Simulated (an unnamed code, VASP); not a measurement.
**One calculation of Ga3S, two programs**

The input INCAR:

```
PREC = Accurate ; ENCUT = 520
EDIFF = 1E-6 ; ISMEAR = 0
SIGMA = 0.1 ; LREAL = False
LASPH = True ; NELM = 80
ALGO = Normal ; ISIF = 2
LWAVE = False ; LCHARG = False
GGA = PS ; NBANDS = 30
```

File KPOINTS:

```
Automatic mesh
0
Gamma
  10 10 10
```

Contents of POSCAR:

```
Ga3S
1.0
    4.4064645196      0.0000000000      0.0000000000
    0.0000000000      4.4064645196      0.0000000000
    0.0000000000      0.0000000000      4.4064645196
Ga S
3 1
Direct
    0.0000000000      0.5000000000      0.5000000000
    0.5000000000      0.5000000000      0.0000000000
    0.5000000000      0.0000000000      0.5000000000
    0.0000000000      0.0000000000      0.0000000000
```

Input for the unnamed code:

```yaml
crystal:
  lattice:
    - [4.4064645196, 0.0, 0.0]
    - [0.0, 4.4064645196, 0.0]
    - [0.0, 0.0, 4.4064645196]
  atoms:
    - { symbol: Ga, position: [0.0, 0.5, 0.5] }
    - { symbol: Ga, position: [0.5, 0.5, 0.0] }
    - { symbol: Ga, position: [0.5, 0.0, 0.5] }
    - { symbol: S, position: [0.0, 0.0, 0.0] }
basis:
  ecutwfc: 420
kpoints:
  mp_grid: { grid: [10, 10, 10] }
hamiltonian:
  xc: pbesol
scf:
  occupations: { method: gaussian, width: 0.1 }
output:
  forces: true
  stress: true
  eigenvalues: true
```

Alike in both runs: task single point; functional PBEsol; k mesh 10 × 10 × 10; occupations gaussian, width 0.1 eV; no spin polarisation.

|  | VASP | unnamed code |
| --- | --- | --- |
| version | VASP 6.6.1 | unnamed code |
| potentials or method | VASP PAW PBE potentials, release 64 (Ga_d, S), cutoff 520 eV | scalar-relativistic, plane waves, PAW |
| valence electrons in the cell | 45 | 45 |

```tsv
	VASP	unnamed code	unnamed code less VASP
gap on the k mesh at the Fermi level (eV)	none	none	-
pressure (GPa)	-5.4	-5.4	-0.02
```

VASP's potentials were made for PBE, not for PBEsol. A gap of «none» marks a metal or a gap that the smearing closes.
